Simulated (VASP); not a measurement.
Runs of VASP 6.6.1 on SiC. The structure is that of space group F-43m (No. 216), or close to it. The cells are those of the table. 

```csv
task,cell,k mesh,gap on the mesh (eV),pressure (GPa)
single point,"a = 2.848 Å, angles 60.0°, 2 atoms",16 × 16 × 16,1.07,75.3
single point,"a = 2.685 Å, angles 60.0°, 2 atoms",16 × 16 × 16,(b),188.0
single point,"a = 3.061 Å, angles 60.0°, 2 atoms",16 × 16 × 16,1.29,0.3
single point,"a = 2.954 Å, angles 60.0°, 2 atoms",16 × 16 × 16,1.19,(a)
single point,"a = 2.764 Å, angles 60.0°, 2 atoms",12 × 12 × 12,0.97,125.4
relaxation of cell and atoms,"relaxed to 75 GPa from a = 2.848 Å, angles 60.0°, 2 atoms",16 × 16 × 16,1.07,75.0
single point,"a = 2.764 Å, angles 60.0°, 2 atoms",10 × 10 × 10,0.97,125.4
```

Alike in all rows: level LDA; potentials or basis VASP PAW LDA potentials, release 64 (Si, C); no spin polarisation; cutoff (eV) 600; smearing gaussian 0.02 eV.

Q: Estimate the missing entries.

A: (a) 30.3; (b) 0.84.

Caveats: the cell stands under pressure (at least some runs); the cell is relaxed towards a set pressure, so the run minimises the enthalpy, not the energy (at least some runs).

A k mesh can miss the band edges.

Wall times with 2 atoms in the input: LDA single point (6 runs), 9.2 to 18 s each; LDA cell relaxation, 22 s. They ran on one MPI rank of Intel Xeon (Emerald Rapids) or Intel Xeon 8481C. Launch command: `mpirun -np 1 vasp_std > vasp.out`. The times give a sense of scale, and aren't a controlled comparison. The hosts were shared with other jobs, which can slow a run.
